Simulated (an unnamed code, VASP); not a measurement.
Cr in VASP and in the unnamed code

POSCAR

```
Cr
1.0
    0.0000000000      2.7640998899      2.7640998899
    2.7640998899      0.0000000000      2.7640998899
    2.7640998899      2.7640998899      0.0000000000
Cr
2
Direct
    0.1250000000      0.1250000000      0.1250000000
    0.8750000000      0.8750000000      0.8750000000
```

File INCAR.step1:

```
PREC = Accurate
ENCUT = 520
ISMEAR = -1
SIGMA = 0.05
LREAL = False
LASPH = True
NELM = 150
ISPIN = 2
MAGMOM = 3.4 -3.4
LMAXMIX = 4
NBANDS = 23
GGA = PE
ALGO = Normal
EDIFF = 1E-4
LWAVE = True
LCHARG = False
```

Contents of INCAR.step2:

```
PREC = Accurate
ENCUT = 520
EDIFF = 1E-6
ISMEAR = -1
SIGMA = 0.05
LREAL = False
LASPH = True
NELM = 150
ALGO = Normal
ISIF = 2
LWAVE = False
LCHARG = False
ISPIN = 2
MAGMOM = 3.4 -3.4
LORBIT = 11
LMAXMIX = 4
METAGGA = R2SCAN
LMIXTAU = True
NBANDS = 23
ISTART = 1
```

Contents of KPOINTS:

```
regular mesh
0
Gamma
  11 11 11
```

Input for the unnamed code:

```yaml
crystal:
  lattice:
    - [0.0, 2.7640998899, 2.7640998899]
    - [2.7640998899, 0.0, 2.7640998899]
    - [2.7640998899, 2.7640998899, 0.0]
  atoms:
    - { symbol: Cr, position: [0.125, 0.125, 0.125], spin: 3.4 }
    - { symbol: Cr, position: [0.875, 0.875, 0.875], spin: -3.4 }
hamiltonian:
  xc: r2scan
  pseudopotentials:
    kind: paw
    paw:
      Cr: "pseudopotentials/Cr.paw"
basis:
  ecutwfc: 500
  fft_grid_basis: typed
kpoints:
  mp_grid: { grid: [11, 11, 11], shift: [0, 0, 0] }
magnetization:
  spin_polarized: true
scf:
  occupations: { method: fermi_dirac, width: 0.05 }
  lower_state_search: "off"
output:
  stress: true
```

Alike in both runs: task single point; functional r2SCAN; k mesh 11 × 11 × 11; occupations fermi-dirac, width 0.05 eV; collinear spin.

|  | VASP | unnamed code |
| --- | --- | --- |
| version | VASP 6.6.1 | unnamed code |
| potentials or method | VASP PAW PBE potentials, release 64 (Cr_pv) | plane waves (500 eV) with PAW, scalar-relativistic |
| plane-wave cutoff (eV) | 520 | 500 |
| valence electrons in the cell | 24 | 28 |

|  | VASP | unnamed code | unnamed code less VASP |
| --- | --- | --- | --- |
| pressure (GPa) | 2.5 | 2.2 | -0.26 |
| net moment per atom (μB) | 0.00 | 0.00 | 0.000 |
| size of the moment on the site where the two differ most (μB) | 3.50 | 3.24 | -0.268 |

VASP's potentials were made for PBE, not for r2SCAN. Site moments also hang on the region over which each program counts them. The functional is the same, so the differences come from potentials, cutoffs and numerics. VASP's potentials hold 24 valence electrons a cell and the unnamed code's 28, so a difference there can come from the potentials and not from the codes. The unnamed code's warnings: stability check not made.

Run times:

|  | VASP | unnamed code |
| --- | --- | --- |
| wall time | not given | 41 s |
| run on | 1 core | 1 thread |
| processor | AMD EPYC 9R45 (Zen 5) | Intel Xeon Platinum 8259CL (Skylake/Cascade Lake) |
| launch command | `mpirun -np 1 vasp_std > vasp.out` | `dft run input.yaml --threads 1 --pin off --max-ram 3584MiB --backend cpu --events-out ev --progress --plain --runs-dir out` |

Each time is that of a single run on a shared host, so it is rough. A time includes anything else that the run computed. The unnamed code was a development build.
